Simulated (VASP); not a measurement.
# Mg9O8 (a cell with a defect) in VASP: single point with PBE+D3(BJ)

Aim: the single point of Mg9O8 (a cell with a defect) with PBE+D3(BJ).

Program: VASP 6.6.1. These are calculated values, not measurements. Logs are shortened: lines on timing, memory, paths and dates and some standing lists are left out, and cuts for length are marked.

### Step 1. The cell of the first run

The cell holds a defect, 17 atoms: a = 5.975 Å, b = 5.975 Å, c = 5.975 Å, α = 60.00°, β = 60.00°, γ = 60.00°.

### Step 2. Single point, PBE+D3(BJ)

INCAR reads:

```
SYSTEM = Mg9O8
PREC     = Accurate       ! precision mode
ENCUT    = 520            ! plane-wave cutoff, eV
EDIFF    = 1E-6           ! SCF threshold, eV
ISMEAR   = 0              ! smearing method
SIGMA    = 0.02           ! smearing width, eV
LREAL    = .False.        ! projectors in reciprocal space
LASPH    = .True.         ! aspherical terms in the spheres
NELM     = 120            ! most SCF steps
ALGO     = Normal         ! electronic algorithm
ISIF     = 2              ! what is computed and relaxed
LWAVE    = .False.        ! write WAVECAR
LCHARG   = .False.        ! write CHGCAR
GGA      = PE             ! functional
IVDW     = 12             ! dispersion correction
NBANDS   = 47             ! bands
GGA_COMPAT= .False.
```

KPOINTS reads:

```
regular mesh
0
Gamma
  2 2 2
  0 0 0
```

POSCAR reads:

```
Mg9O8
1.0
    0.0000000000      4.2250000000      4.2250000000
    4.2250000000      0.0000000000      4.2250000000
    4.2250000000      4.2250000000      0.0000000000
Mg O
9 8
Direct
   -0.0020437870     -0.0026728994      0.0037342012
   -0.0020407101     -0.0026582249      0.5008097041
    0.0022817751      0.4935686391      0.0019572781
    0.0745405917      0.4750560947      0.4750871006
    0.4946060355      0.0014200000      0.0018981065
    0.4749003550      0.0754385799      0.4747479290
    0.4830433136      0.4826371598      0.0553088757
    0.4828297041      0.4824633136      0.4789340828
    0.6378369231      0.6389893491      0.6112643787
    0.2427521893      0.2419711243      0.2419289941
    0.2426971598      0.2419487574      0.7731506509
    0.2445859172      0.7702545562      0.2424742012
    0.2510119527      0.7417958580      0.7535615385
    0.7707036686      0.2440250888      0.2425157396
    0.7424523077      0.2514255621      0.7530106509
    0.7487739645      0.7474049704      0.2311131361
    0.7485443787      0.7472700592      0.7725457988
```

Potentials or basis: VASP PAW PBE potentials, release 64 (Mg, O).

Run with:

```sh
$ cat potpaw_PBE.64/Mg/POTCAR potpaw_PBE.64/O/POTCAR > POTCAR
$ mpirun -np 1 vasp_std > vasp.out
```

OUTCAR:

```text
SYSTEM = Mg9O8
   PREC = Accurate
   ENCUT = 520
   EDIFF = 1E-6
   ISMEAR = 0
   LREAL = .False.
   LASPH = .True.
   NELM = 120
   ISIF = 2
   GGA = PE
   IVDW = 12
 IVDW          = 12

 ion  position               nearest neighbor table
   1  0.998  0.997  0.004-  12 2.05  14 2.05  11 2.07  16 2.11  13 2.14  15 2.14   2 2.97   3 2.97
                             5 2.97   4 2.99   6 2.99   7 3.00   7 3.00   5 3.00   3 3.00   2 3.00
   2  0.998  0.997  0.501-  12 2.05  14 2.05  10 2.07  17 2.11  13 2.14  15 2.14   1 2.97   3 2.97
                             5 2.97   4 2.99   6 2.99   8 3.00   8 3.00   5 3.00   3 3.00   1 3.00
   3  0.002  0.494  0.002-  11 2.03  10 2.03  14 2.03  16 2.04  17 2.04  13 2.10   5 2.94   1 2.97
                             2 2.97   7 2.99   8 2.99   2 3.00   1 3.00   4 3.01   4 3.01   8 3.01
   4  0.075  0.475  0.475-  12 2.00  11 2.01  10 2.01   9 2.13  15 2.37   6 2.39  17 2.42  16 2.42
                             8 2.47   7 2.47   1 2.99   2 2.99   3 3.01   3 3.01   2 3.03   1 3.03
   5  0.495  0.001  0.002-  10 2.03  11 2.03  12 2.03  16 2.04  17 2.05  15 2.10   3 2.94   1 2.97
                             2 2.97   7 2.99   8 2.99   2 3.00   1 3.00   6 3.01   6 3.01   8 3.01
   6  0.475  0.075  0.475-  14 2.00  11 2.00  10 2.00   9 2.13  13 2.38   4 2.39  17 2.43  16 2.43
                             8 2.47   7 2.47   1 2.99   2 2.99   5 3.01   5 3.01   2 3.03   1 3.03
   7  0.483  0.483  0.055-  12 2.03  14 2.03  10 2.06   9 2.17  17 2.24  15 2.26  13 2.27   6 2.47
                             4 2.47   8 2.53   5 2.99   3 2.99   1 3.00   1 3.00   3 3.01   5 3.01
   8  0.483  0.482  0.479-  12 2.03  14 2.03  11 2.06   9 2.17  16 2.25  15 2.27  13 2.27   6 2.47
                             4 2.47   7 2.53   5 2.99   3 2.99   2 3.00   2 3.00   3 3.01   5 3.01
   9  0.638  0.639  0.611-  16 1.86  17 1.86  13 1.89  15 1.90   6 2.13   4 2.13   8 2.17   7 2.17
                             1 3.38   2 3.38   5 3.47   5 3.47   3 3.48   3 3.48   2 3.54   1 3.55
  10  0.243  0.242  0.242-   6 2.00   4 2.01   3 2.03   5 2.03   7 2.06   2 2.07
  11  0.243  0.242  0.773-   6 2.00   4 2.01   3 2.03   5 2.03   8 2.06   1 2.07
  12  0.245  0.770  0.242-   4 2.00   8 2.03   7 2.03   5 2.03   1 2.05   2 2.05
  13  0.251  0.742  0.754-   9 1.89   3 2.10   1 2.14   2 2.14   7 2.27   8 2.27   6 2.38
  14  0.771  0.244  0.243-   6 2.00   7 2.03   8 2.03   3 2.03   1 2.05   2 2.05
  15  0.742  0.251  0.753-   9 1.90   5 2.10   1 2.14   2 2.14   7 2.26   8 2.27   4 2.37
  16  0.749  0.747  0.231-   9 1.86   3 2.04   5 2.04   1 2.11   8 2.25   4 2.42   6 2.43
  17  0.749  0.747  0.773-   9 1.86   3 2.04   5 2.05   2 2.11   7 2.24   4 2.42   6 2.43

  LATTYP: Found a face centered cubic cell.
 ALAT       =     8.4500000000

  Lattice vectors:

 A1 = (   0.0000000000,   4.2250000000,   4.2250000000)
 A2 = (   4.2250000000,   0.0000000000,   4.2250000000)
 A3 = (   4.2250000000,   4.2250000000,   0.0000000000)

Analysis of symmetry for initial positions (statically):
=====================================================================
 Subroutine PRICEL returns:
 Original cell was already a primitive cell.

 Routine SETGRP: Setting up the symmetry group for a
 face centered cubic supercell.

 Subroutine GETGRP returns: Found  1 space group operations
 (whereof  1 operations were pure point group operations)
 out of a pool of 48 trial point group operations.

The static configuration has the point symmetry C_1 .

Analysis of symmetry for dynamics (positions and initial velocities):
=====================================================================
 Subroutine PRICEL returns:
 Original cell was already a primitive cell.

 Routine SETGRP: Setting up the symmetry group for a
 face centered cubic supercell.

 Subroutine GETGRP returns: Found  1 space group operations
 (whereof  1 operations were pure point group operations)
 out of a pool of 48 trial point group operations.

The dynamic configuration has the point symmetry C_1 .

 Subroutine INISYM returns: Found  1 space group operations
 (whereof  1 operations are pure point group operations),
 and found     1 'primitive' translations

----------------------------------------------------------------------------------------

                                     Primitive cell

  volume of cell :     150.8378

  direct lattice vectors                    reciprocal lattice vectors
     0.000000000  4.225000000  4.225000000    -0.118343195  0.118343195  0.118343195
     4.225000000  0.000000000  4.225000000     0.118343195 -0.118343195  0.118343195
     4.225000000  4.225000000  0.000000000     0.118343195  0.118343195 -0.118343195

  length of vectors
     5.975052301  5.975052301  5.975052301     0.204976427  0.204976427  0.204976427

  position of ions in fractional coordinates (direct lattice)
     0.997956213  0.997327101  0.003734201
     0.997959290  0.997341775  0.500809704
     0.002281775  0.493568639  0.001957278
     0.074540592  0.475056095  0.475087101
     0.494606035  0.001420000  0.001898107
     0.474900355  0.075438580  0.474747929
[... 9 lines left out ...]
     0.748773965  0.747404970  0.231113136
     0.748544379  0.747270059  0.772545799

  ion indices of the primitive-cell ions
   primitive index   ion index
                 1           1
                 2           2
                 3           3
                 4           4
                 5           5
                 6           6
[... 9 lines left out ...]
                16          16
                17          17

----------------------------------------------------------------------------------------

 KPOINTS: regular mesh

Automatic generation of k-mesh.
 Grid dimensions read from file:
 generate k-points for:    2    2    2

 Generating k-lattice:

  Cartesian coordinates                     Fractional coordinates (reciprocal lattice)
    -0.059171598  0.059171598  0.059171598     0.500000000  0.000000000  0.000000000
     0.059171598 -0.059171598  0.059171598     0.000000000  0.500000000  0.000000000
     0.059171598  0.059171598 -0.059171598     0.000000000  0.000000000  0.500000000

  Length of vectors
     0.102488213  0.102488213  0.102488213

  Shift w.r.t. Gamma in fractional coordinates (k-lattice)
     0.000000000  0.000000000  0.000000000

 Subroutine IBZKPT returns following result:
 ===========================================

 Found      8 irreducible k-points:

 Following reciprocal coordinates:
            Coordinates               Weight
  0.000000  0.000000  0.000000      1.000000
  0.500000  0.000000  0.000000      1.000000
  0.000000  0.500000  0.000000      1.000000
  0.000000  0.000000  0.500000      1.000000
  0.500000  0.500000  0.500000      1.000000
  0.500000  0.500000  0.000000      1.000000
  0.000000  0.500000  0.500000      1.000000
  0.500000  0.000000  0.500000      1.000000
   k-points           NKPTS =      8   k-points in BZ     NKDIM =      8   number of bands    NBANDS=     47
   number of dos      NEDOS =    301   number of ions     NIONS =     17
   total plane-waves  NPLWV = 110592
   dimension x,y,z NGX =    48 NGY =   48 NGZ =   48
   dimension x,y,z NGXF=    96 NGYF=   96 NGZF=   96
   ions per type =               9   8
   NGX,Y,Z   is equivalent  to a cutoff of  13.36, 13.36, 13.36 a.u.
   NGXF,Y,Z  is equivalent  to a cutoff of  26.71, 26.71, 26.71 a.u.
 SYSTEM =  Mg9O8
   PREC   = accura    normal or accurate (medium, high low for compatibility)
   ISTART =      0    job   : 0-new  1-cont  2-samecut
   ICHARG =      2    charge: 1-file 2-atom 10-const
   ISPIN  =      1    spin polarized calculation?
   LNONCOLLINEAR =      F non collinear calculations
   LSORBIT =      F    spin-orbit coupling
   LASPH  =      T    aspherical Exc in radial PAW
   ENCUT  =  520.0 eV  38.22 Ry    6.18 a.u.  11.11 11.11 11.11*2*pi/ulx,y,z
   NELM   =    120;   NELMIN=  2; NELMDL= -5     # of ELM steps
   EDIFF  = 0.1E-05   stopping-criterion for ELM
   LREAL  =      F    real-space projection
   EDIFFG = 0.1E-04   stopping-criterion for IOM
   NSW    =      0    number of steps for IOM
   IBRION =     -1    ionic relax: 0-MD 1-quasi-New 2-CG
   NFREE  =      0    steps in history (QN), initial steepest desc. (CG)
   ISIF   =      2    stress and relaxation
   ISYM   =      2    0-nonsym 1-usesym 2-fastsym
   POTIM  = 0.5000    time-step for ionic-motion
   TEBEG  =    0.0;   TEEND  =   0.0 temperature during run
   PSTRESS=    0.0 pullay stress
   NELECT =      66.0000    total number of electrons
   NUPDOWN=      -1.0000    fix difference up-down
   EMIN   =  10.00;   EMAX   =-10.00  energy-range for DOS
   EFERMI =   0.00;   METHOD = LEGACY
   ISMEAR =     0;   SIGMA  =   0.02  broadening in eV -4-tet -1-fermi 0-gaus
   EFERMI_NEDOS =   21; number of points for ismear=-14 and -15
   IALGO  =     38    algorithm
   IMIX   =      4    mixing-type and parameters
     AMIX     =   0.40;   BMIX     =  1.00
     AMIX_MAG =   1.60;   BMIX_MAG =  1.00
  volume/ion in A,a.u.               =       8.87        59.88
  Fermi-wavevector in a.u.,A,eV,Ry     =   1.242852  2.348650 21.016664  1.544681
  Thomas-Fermi vector in A             =   2.377188
   LORBIT       =      0    0 simple, 1 ext, 2 COOP (PROOUT), +10 PAW based schemes
   GGA     = PE    functional components
   LHFCALC =     F    Hartree Fock is set to
   AEXX    =    0.0000 exact exchange contribution
   IVDW    =    12    specifies the selected vdW correction
   LEPSILON=     F    determine dielectric tensor
   LRPA    =     F    only Hartree local field effects (RPA)
 non-spin polarized calculation
 Gauss-broadening in eV      SIGMA  =   0.02
  energy-cutoff  :      520.00
  volume of cell :      150.84
 maximum number of plane-waves:      4092
 NGX is ok and might be reduce to    48

 number of electron      66.0000000 magnetization

 Free energy of the ion-electron system (eV)
  ---------------------------------------------------
  ext. energy  EPLUGINS =         0.00000000
  ---------------------------------------------------
  free energy    TOTEN  =       -82.13497883 eV

  energy without entropy =      -82.13496859  energy(sigma->0) =      -82.13497371

 E-fermi :  10.1477     XC(G=0): -11.3944

 val. band max:       10.1001556379   @ k =   0.0000   0.0000   0.0000
 cond. band min:      10.1966028862   @ k =   0.5000   0.5000   0.5000
 fundamental gap:      0.0964472483
 Fermi energy:        10.1476531574

 k-point     1 :       0.0000    0.0000    0.0000
  band No.  band energies     occupation
      1     -13.7470      2.00000
      2     -12.5228      2.00000
      3     -12.5128      2.00000
      4     -12.4394      2.00000
      5     -12.3956      2.00000
      6     -12.2077      2.00000
[... 37 lines left out ...]
     44      15.8178      0.00000
     45      15.8815      0.00000

 k-point     2 :       0.5000    0.0000    0.0000
  band No.  band energies     occupation
      1     -13.1763      2.00000
      2     -13.1594      2.00000
      3     -12.4551      2.00000
      4     -12.4090      2.00000
      5     -12.2986      2.00000
      6     -12.2923      2.00000
[... 280 lines left out ...]
 k-point     8 :       0.5000    0.0000    0.5000
  band No.  band energies     occupation
      1     -13.0458      2.00000
      2     -12.9723      2.00000
      3     -12.6368      2.00000
      4     -12.5482      2.00000
      5     -12.4622      2.00000
      6     -12.4471      2.00000
[... 37 lines left out ...]
     44      14.7437      0.00000
     45      14.8673      0.00000
 [bands above 45 left out]

------------------------ aborting loop because EDIFF is reached ----------------------------------------

 Edisp (eV)   -5.60662

 E8    (eV) :    -2.2249

  FORCE on cell =-STRESS in cart. coord.  units (eV):
  Direction    XX          YY          ZZ          XY          YZ          ZX
  --------------------------------------------------------------------------------------
  -------------------------------------------------------------------------------------
  Total      32.86195    32.85240    30.49367    -0.51739    -0.03893     0.05559
  in kB     349.05493   348.95344   323.89937    -5.49560    -0.41352     0.59046
  external pressure =      340.64 kB  Pullay stress =        0.00 kB

 VOLUME and BASIS-vectors are now :
 -----------------------------------------------------------------------------
  energy-cutoff  :      520.00
  volume of cell :      150.84
      direct lattice vectors                 reciprocal lattice vectors
     0.000000000  4.225000000  4.225000000    -0.118343195  0.118343195  0.118343195
     4.225000000  0.000000000  4.225000000     0.118343195 -0.118343195  0.118343195
     4.225000000  4.225000000  0.000000000     0.118343195  0.118343195 -0.118343195

 POSITION                                       TOTAL-FORCE (eV/Angst)
 -----------------------------------------------------------------------------------
      4.22948      4.23214      8.43007         0.007587      0.003412      0.012551
      6.32969      6.33230      8.43015        -0.004343     -0.008669      0.012015
      2.09360      0.01791      2.09497        -0.004436      0.006171     -0.014023
      4.01436      2.32218      2.32205        -0.010307      0.006547     -0.010905
      0.01402      2.09773      2.09571         0.005883     -0.005723     -0.009775
      2.32454      4.01226      2.32518         0.001383     -0.004641     -0.010342
[... 9 lines left out ...]
      4.13424      4.14002      6.32136        -0.036015     -0.028245      0.016463
      6.42122      6.42661      6.31982         0.025420      0.034001      0.019716
 -----------------------------------------------------------------------------------
    total drift:                                0.000037      0.000030      0.000799

  FREE ENERGIE OF THE ION-ELECTRON SYSTEM (eV)
  ---------------------------------------------------
  free  energy   TOTEN  =       -87.7415989310 eV

  energy  without entropy=      -87.7415886908  energy(sigma->0) =      -87.74159381
```

Run time: 3.3 min. Hardware: 1 thread of Intel Xeon 8481C, shared host; peak memory 0.34 GiB.

Results:

```yaml
Free_energy: -87.7416 eV
Pressure: 34.1 GPa
Largest_force: 0.049 eV/Å
Band_gap_on_the_k_mesh: zero (bands 33 and 34 overlap by 0.48 eV)
Dispersion_energy_per_atom: -0.330 eV
```

Forces on the atoms (eV/Å):
```
Mg   0.008  0.003  0.013
Mg  -0.004 -0.009  0.012
Mg  -0.004  0.006 -0.014
Mg  -0.010  0.007 -0.011
Mg   0.006 -0.006 -0.010
Mg   0.001 -0.005 -0.010
Mg  -0.007 -0.004  0.000
Mg   0.003  0.008  0.007
Mg  -0.002  0.011 -0.010
O    0.010 -0.005  0.020
O    0.007 -0.007  0.020
O   -0.010  0.013 -0.007
O    0.018 -0.022 -0.030
O    0.015 -0.011  0.002
O   -0.018  0.014 -0.017
O   -0.036 -0.028  0.016
O    0.025  0.034  0.020
```

Caveat: the k points lie up to 0.64 Å⁻¹ apart.

The gap in the log of VASP goes by the Fermi energy; the results here count the filled bands.